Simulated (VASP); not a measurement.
Ge, 1 atom in the cell. It takes space group Im-3m (No. 229, cubic). Conventional cell: a = 3.393 Å, b = 3.393 Å, c = 3.393 Å, α = 90.00°, β = 90.00°, γ = 90.00°. Ge (site symmetry m-3m) has 14 Ge at 2.94 to 3.39 Å within 3.9 Å. This isn't the form of Ge at room conditions, which is diamond.

| Property | Result |
| --- | --- |
| Program | VASP 6.6.1 |
| Task | electric field gradients |
| Functional | PBE |
| Potentials or basis | VASP PAW PBE potentials, release 64 (Ge_d) |
| Cutoff | 520 eV |
| k mesh | 20 × 20 × 20 |
| Occupations | fermi-dirac, width 0.03 eV |
| Spin | no spin polarisation |
| Dipole correction | no |
| Further INCAR settings | ALGO = Normal; EDIFF = 1e-08; NBANDS = 13 |

Potentials or basis: VASP PAW PBE potentials, release 64 (Ge_d).

Command:

```console
$ cat potpaw_PBE.64/Ge_d/POTCAR > POTCAR
$ mpirun -np 1 vasp_std > vasp.out
```

Hardware: 1 thread of Intel(R) Xeon(R) Platinum 8488C (Sapphire Rapids), with other jobs on the host.

Task: Estimate the wall time of this run.

Result: Run time: 40 s on 1 thread of Intel(R) Xeon(R) Platinum 8488C (Sapphire Rapids), on a shared host, peak memory 0.18 GiB. Counts: scf iterations 13, k points 256.
